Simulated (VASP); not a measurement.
# SnSe (wurtzite type) (P6_3mc) in VASP: a series of runs

SnSe (wurtzite type) is run at these levels: PBE; tasks: relaxation of cell and atoms, relaxation of shape and atoms at fixed volume.

Program: VASP 6.6.1. These are calculated values, not measurements. Logs are shortened: lines on timing, memory, paths and dates and some standing lists are left out, and cuts for length are marked.

## (1) The cell of the first run

It takes space group P6_3mc (No. 186, hexagonal). Conventional cell: a = 4.325 Å, b = 4.325 Å, c = 7.049 Å, α = 90.00°, β = 90.00°, γ = 120.00°. Within 3.5 Å of Sn (site symmetry 3m) lie 4 Se at 2.65 Å. Se (site symmetry 3m) has 4 Sn at 2.65 Å within 3.5 Å.

## (2) Relaxation of cell and atoms, PBE

INCAR

```
SYSTEM = SnSe
ALGO = Normal ; EDIFF = 1E-7
EDIFFG = -0.005 ; ENCUT = 600
GGA = PE ; IBRION = 2
ISIF = 3 ; ISMEAR = -1
LASPH = .TRUE. ; LCHARG = .FALSE.
LREAL = .FALSE. ; LWAVE = .FALSE.
NELM = 100 ; NSW = 60
PREC = Accurate ; SIGMA = 0.08
```

KPOINTS

```
k-points
0
G
  9 9 5
  0 0 0
```

POSCAR

```
SnSe
1.0
    4.3246508599      0.0000000000      0.0000000000
   -2.1623254299      3.7452575071      0.0000000000
    0.0000000000      0.0000000000      7.0491809016
Sn Se
2 2
Direct
    0.3333333333      0.6666666667      0.0000000000
    0.6666666667      0.3333333333      0.5000000000
    0.3333333333      0.6666666667      0.3760000000
    0.6666666667      0.3333333333      0.8760000000
```

Potentials or basis: VASP PAW PBE potentials, release 64 (Sn_d, Se).

On the command line:

```bash
$ cat potpaw_PBE.64/Sn_d/POTCAR potpaw_PBE.64/Se/POTCAR > POTCAR
$ mpirun -np 1 vasp_std > vasp.out
```

OUTCAR:

```text
SYSTEM = SnSe
   EDIFF = 1E-7
   EDIFFG = -0.005
   ENCUT = 600
   GGA = PE
   IBRION = 2
   ISIF = 3
   ISMEAR = -1
   LASPH = .TRUE.
   LREAL = .FALSE.
   NELM = 100
   NSW = 60
   PREC = Accurate

 ion  position               nearest neighbor table
   1  0.333  0.667  0.000-   4 2.65   4 2.65   4 2.65   3 2.65
   2  0.667  0.333  0.500-   3 2.65   3 2.65   3 2.65   4 2.65
   3  0.333  0.667  0.376-   2 2.65   2 2.65   2 2.65   1 2.65
   4  0.667  0.333  0.876-   1 2.65   1 2.65   1 2.65   2 2.65

  LATTYP: Found a hexagonal cell.
 ALAT       =     4.3246508599
 C/A-ratio  =     1.6300000000

  Lattice vectors:

 A1 = (   4.3246508599,   0.0000000000,   0.0000000000)
 A2 = (  -2.1623254299,   3.7452575071,   0.0000000000)
 A3 = (   0.0000000000,   0.0000000000,   7.0491809016)

Analysis of symmetry for initial positions (statically):
=====================================================================
 Subroutine PRICEL returns:
 Original cell was already a primitive cell.

 Routine SETGRP: Setting up the symmetry group for a
 hexagonal supercell.

 Subroutine GETGRP returns: Found 12 space group operations
 (whereof  6 operations were pure point group operations)
 out of a pool of 24 trial point group operations.

The static configuration has the point symmetry C_3v.
 The point group associated with its full space group is C_6v.

Analysis of symmetry for dynamics (positions and initial velocities):
=====================================================================
 Subroutine PRICEL returns:
 Original cell was already a primitive cell.

 Routine SETGRP: Setting up the symmetry group for a
 hexagonal supercell.

 Subroutine GETGRP returns: Found 12 space group operations
 (whereof  6 operations were pure point group operations)
 out of a pool of 24 trial point group operations.

The dynamic configuration has the point symmetry C_3v.
 The point group associated with its full space group is C_6v.

 Subroutine INISYM returns: Found 12 space group operations
 (whereof  6 operations are pure point group operations),
 and found     1 'primitive' translations

----------------------------------------------------------------------------------------

                                     Primitive cell

  volume of cell :     114.1751

  direct lattice vectors                    reciprocal lattice vectors
     4.324650860  0.000000000  0.000000000     0.231232539  0.133502169  0.000000000
    -2.162325430  3.745257507  0.000000000     0.000000000  0.267004338  0.000000000
     0.000000000  0.000000000  7.049180902     0.000000000  0.000000000  0.141860454

  length of vectors
     4.324650860  4.324650860  7.049180902     0.267004338  0.267004338  0.141860454

[... 83 lines left out ...]
   NELM   =    100;   NELMIN=  2; NELMDL= -5     # of ELM steps
   EDIFF  = 0.1E-06   stopping-criterion for ELM
   LREAL  =      F    real-space projection
   EDIFFG = -.5E-02   stopping-criterion for IOM
   NSW    =     60    number of steps for IOM
   IBRION =      2    ionic relax: 0-MD 1-quasi-New 2-CG
   NFREE  =      1    steps in history (QN), initial steepest desc. (CG)
   ISIF   =      3    stress and relaxation
   ISYM   =      2    0-nonsym 1-usesym 2-fastsym
   POTIM  = 0.5000    time-step for ionic-motion
   TEBEG  =    0.0;   TEEND  =   0.0 temperature during run
   PSTRESS=    0.0 pullay stress
   NELECT =      40.0000    total number of electrons
   NUPDOWN=      -1.0000    fix difference up-down
   EMIN   =  10.00;   EMAX   =-10.00  energy-range for DOS
   EFERMI =   0.00;   METHOD = LEGACY
   ISMEAR =    -1;   SIGMA  =   0.08  broadening in eV -4-tet -1-fermi 0-gaus
   EFERMI_NEDOS =   21; number of points for ismear=-14 and -15
   IALGO  =     38    algorithm
   IMIX   =      4    mixing-type and parameters
     AMIX     =   0.40;   BMIX     =  1.00
     AMIX_MAG =   1.60;   BMIX_MAG =  1.00
  volume/ion in A,a.u.               =      28.54       192.62
  Fermi-wavevector in a.u.,A,eV,Ry     =   1.154085  2.180904 18.121757  1.331912
  Thomas-Fermi vector in A             =   2.290724
   LORBIT       =      0    0 simple, 1 ext, 2 COOP (PROOUT), +10 PAW based schemes
   GGA     = PE    functional components
   LHFCALC =     F    Hartree Fock is set to
   AEXX    =    0.0000 exact exchange contribution
   IVDW    =     0    specifies the selected vdW correction
   LEPSILON=     F    determine dielectric tensor
   LRPA    =     F    only Hartree local field effects (RPA)
 conjugate gradient relaxation of ions
 non-spin polarized calculation
  energy-cutoff  :      600.00
  volume of cell :      114.18
 maximum number of plane-waves:      3829
 NGX is ok and might be reduce to    36

--------------------------------------- Ionic step        1  -------------------------------------------

 number of electron      40.0000011 magnetization

 Free energy of the ion-electron system (eV)
  ---------------------------------------------------
  ext. energy  EPLUGINS =         0.00000000
  ---------------------------------------------------
  free energy    TOTEN  =       -14.14262200 eV

  energy without entropy =      -14.13258322  energy(sigma->0) =      -14.13760261

 E-fermi :   6.3145     XC(G=0):  -9.1357

 val. band max:        6.2924888330   @ k =   0.3333   0.3333   0.0000
 cond. band min:       6.3656721348   @ k =   0.3333   0.3333   0.0000
 fundamental gap:      0.0731833019
 Fermi energy:         6.3145461434

 k-point     1 :       0.0000    0.0000    0.0000
  band No.  band energies     occupation
      1     -16.2140      2.00000
      2     -16.1932      2.00000
      3     -16.1880      2.00000
      4     -16.1880      2.00000
      5     -16.1812      2.00000
      6     -16.1812      2.00000
[... 746 lines left out ...]
  FREE ENERGIE OF THE ION-ELECTRON SYSTEM (eV)
  ---------------------------------------------------
  free  energy   TOTEN  =       -15.7378202181 eV

  energy  without entropy=      -15.7375626332  energy(sigma->0) =      -15.73769143

[... ionic steps 4 to 25 ...]

--------------------------------------- Ionic step       26  -------------------------------------------

 number of electron      39.9999978 magnetization

------------------------ aborting loop because EDIFF is reached ----------------------------------------
[... 71 lines left out ...]
--------------------------------------- Ionic step       28  -------------------------------------------

 number of electron      39.9999978 magnetization

 Free energy of the ion-electron system (eV)
  ---------------------------------------------------
  ext. energy  EPLUGINS =         0.00000000
  ---------------------------------------------------
  free energy    TOTEN  =       -16.04771341 eV

  energy without entropy =      -16.04742737  energy(sigma->0) =      -16.04757039

 E-fermi :   3.9255     XC(G=0):  -8.2285

 val. band max:        3.4800435453   @ k =   0.3333   0.3333   0.4000
 cond. band min:       4.5317782359   @ k =   0.1111   0.1111   0.0000
 fundamental gap:      1.0517346906
 Fermi energy:         3.9254501691

 k-point     1 :       0.0000    0.0000    0.0000
  band No.  band energies     occupation
      1     -18.1274      2.00000
      2     -18.1274      2.00000
      3     -18.1272      2.00000
      4     -18.1271      2.00000
      5     -18.1271      2.00000
      6     -18.1138      2.00000
[... 670 lines left out ...]
  FREE ENERGIE OF THE ION-ELECTRON SYSTEM (eV)
  ---------------------------------------------------
  free  energy   TOTEN  =       -16.0477134054 eV

  energy  without entropy=      -16.0474273736  energy(sigma->0) =      -16.04757039

 reached required accuracy - stopping structural energy minimisation
```

OSZICAR:

```text
N       E                     dE             d eps       ncg     rms          rms(c)
DAV:   1     0.384831684932E+03    0.38483E+03   -0.21429E+04  1728   0.231E+03
DAV:   2     0.367124757284E+02   -0.34812E+03   -0.34469E+03  1744   0.553E+02
DAV:   3    -0.124699380039E+02   -0.49182E+02   -0.48750E+02  2168   0.177E+02
DAV:   4    -0.144504006180E+02   -0.19805E+01   -0.19760E+01  1976   0.376E+01
[... 334 lines left out ...]
DAV:   2    -0.160479022164E+02    0.48731E-03   -0.10587E-03  2080   0.425E-01    0.681E-02
DAV:   3    -0.160477231111E+02    0.17911E-03   -0.55347E-04  2392   0.281E-01    0.165E-02
DAV:   4    -0.160477149315E+02    0.81796E-05   -0.65325E-05  1992   0.726E-02    0.563E-03
DAV:   5    -0.160477135002E+02    0.14314E-05   -0.40013E-06  2280   0.174E-02    0.230E-03
DAV:   6    -0.160477134054E+02    0.94774E-07   -0.79413E-07  2056   0.729E-03
  28 F= -.16047713E+02 E0= -.16047570E+02  d E =-.983593E-03
```

Run time: 21 min. Hardware: 1 thread of AMD EPYC 9R45 (Zen 5), shared host; peak memory 0.3 GiB.

What came out:

* Free energy: -16.0477 eV
* Relaxed volume: 34.78 Å³/atom
* Relaxed cell: a = 5.113 Å, b = 5.113 Å, c = 6.144 Å, α = 90.00°, β = 90.00°, γ = 120.00°
* Space group after relaxing (to 0.1 Å): P6_3mc (No. 186)
* Energy gained by relaxing: 476.3 meV/atom
* Ionic steps: 28
* Pressure after relaxing: 0.0 GPa
* Band gap on the k mesh: 1.05 eV (least direct gap 1.17 eV)

Forces in eV/Å, atoms in the order of the input:
```
Sn   0.000  0.000 -0.003
Sn   0.000  0.000 -0.003
Se   0.000  0.000  0.003
Se   0.000  0.000  0.003
```

Step by step:
```csv
step,energy change (eV),largest force (eV/Å),pressure (GPa),volume (Å³)
1,0.0000,0.1030,16.54,114.18
2,-1.4427,0.0024,-2.68,170.11
3,-1.5952,0.0125,0.13,152.55
4,-1.5955,0.0124,-0.05,153.39
5,-1.6002,0.0448,-0.04,153.33
6,-1.6126,0.1559,0.02,153.10
7,-1.6186,0.4498,0.32,152.41
8,-1.6204,0.3284,0.18,152.70
9,-1.6228,0.3362,0.16,152.77
10,-1.6298,0.3612,0.11,152.96
11,-1.6430,0.4148,0.02,153.31
12,-1.6623,0.5404,-0.14,153.83
13,-1.6315,0.8747,-0.12,154.15
14,-1.6607,0.6273,-0.15,153.99
15,-1.6686,0.6163,-0.22,154.07
16,-1.6895,0.5837,-0.45,154.29
17,-1.7162,0.5254,-0.86,154.59
18,-1.6815,0.4269,-1.36,154.67
19,-1.7140,0.5286,-0.96,154.67
20,-1.7490,0.4407,-1.02,153.43
21,-1.8281,0.2223,-1.05,149.74
22,-1.8955,0.0153,-0.57,142.55
23,-1.8983,0.0337,-0.38,141.13
24,-1.8987,0.0393,-0.28,140.45
25,-1.9039,0.0063,0.11,138.75
26,-1.9041,0.0008,0.19,138.37
27,-1.9050,0.0023,0.04,138.95
28,-1.9051,0.0026,0.01,139.11
```

Final structure:
```
CELL_PARAMETERS angstrom
5.11298 0.00000 0.00000
-2.55649 4.42797 0.00000
0.00000 0.00000 6.14420
ATOMIC_POSITIONS crystal
Sn 0.33333 0.66667 0.95382
Sn 0.66667 0.33333 0.45382
Se 0.33333 0.66667 0.42218
Se 0.66667 0.33333 0.92218
```

Caveat: the volume moved by over 15 % at a fixed basis, so the end points are rough; spin-orbit coupling is left out, which moves the levels of the heavy elements. A k mesh can miss the band edges.

## (3) Relaxation of shape and atoms at fixed volume, PBE

This run uses another cell than the first one, of 30.61 Å³/atom.

INCAR

```
  PREC = Accurate
  ENCUT = 600
  EDIFF = 1E-6
  ISMEAR = -1
  SIGMA = 0.08
  LREAL = F
  LASPH = T
  NELM = 100
  ALGO = Normal
  ISIF = 4
  LWAVE = F
  LCHARG = F
  GGA = PE
  IBRION = 2
  NSW = 50
  EDIFFG = -0.005
```

KPOINTS

```
Automatic mesh
0
Gamma
  9 9 5
```

POSCAR

```
SnSe
1.0
    4.8997673498      0.0000000000      0.0000000000
   -2.4498836749      4.2433229976      0.0000000000
    0.0000000000      0.0000000000      5.8893849531
Sn Se
2 2
Direct
    0.3333333333      0.6666666667     -0.0458466306
    0.6666666667      0.3333333333      0.4541533694
    0.3333333333      0.6666666667      0.4218466306
    0.6666666667      0.3333333333      0.9218466306
```

Potentials or basis: VASP PAW PBE potentials, release 64 (Sn_d, Se).

On the command line:

```bash
$ cat potpaw_PBE.64/Sn_d/POTCAR potpaw_PBE.64/Se/POTCAR > POTCAR
$ mpirun -np 1 vasp_std > vasp.out
```

Wall time 6 min (1 thread of AMD EPYC 9R45 (Zen 5), shared host); peak memory 0.31 GiB.

Results (log left out):

| Item | Value |
| --- | --- |
| Free energy | -15.8035 eV |
| Energy gained by relaxing | 9.7 meV/atom |
| Ionic steps | 9 |
| Pressure after relaxing | 5.6 GPa |
| Band gap on the k mesh | 0.66 eV (least direct gap 1.08 eV) |

Step by step:
```tsv
step	energy change (eV)	largest force (eV/Å)	pressure (GPa)	volume (Å³)
1	0.0000	0.2610	6.12	122.45
2	-0.0113	0.1801	5.97	122.45
3	-0.0156	0.1101	5.84	122.45
4	-0.0238	0.0944	5.77	122.45
5	-0.0362	0.0484	5.67	122.45
6	-0.0364	0.0417	5.66	122.45
7	-0.0382	0.0212	5.63	122.45
8	-0.0389	0.0032	5.61	122.45
9	-0.0389	0.0006	5.61	122.45
```

Final structure:
```
Sn Se
1.0
     4.90820    0.00000    0.00000
    -2.45410    4.25062    0.00000
     0.00000    0.00000    5.86917
Sn Se
2 2
Cartesian
  0.0000 2.8338 5.5058
  2.4541 1.4169 2.5712
  0.0000 2.8338 2.5701
  2.4541 1.4169 5.5047
```

Levels at points of the mesh, in eV from the valence-band top:
| k point | band 16 | band 17 | band 18 | band 19 | band 20 | band 21 | band 22 | band 23 | band 24 |
| --- | --- | --- | --- | --- | --- | --- | --- | --- | --- |
| (0.00, 0.00, 0.00) | -4.18 | -4.18 | -2.71 | -2.71 | -2.62 | 0.86 | 0.86 | 2.66 | 2.66 |

Caveat: semilocal functionals underestimate gaps, and a narrow one can read as zero; spin-orbit coupling is left out, which moves the levels of the heavy elements.
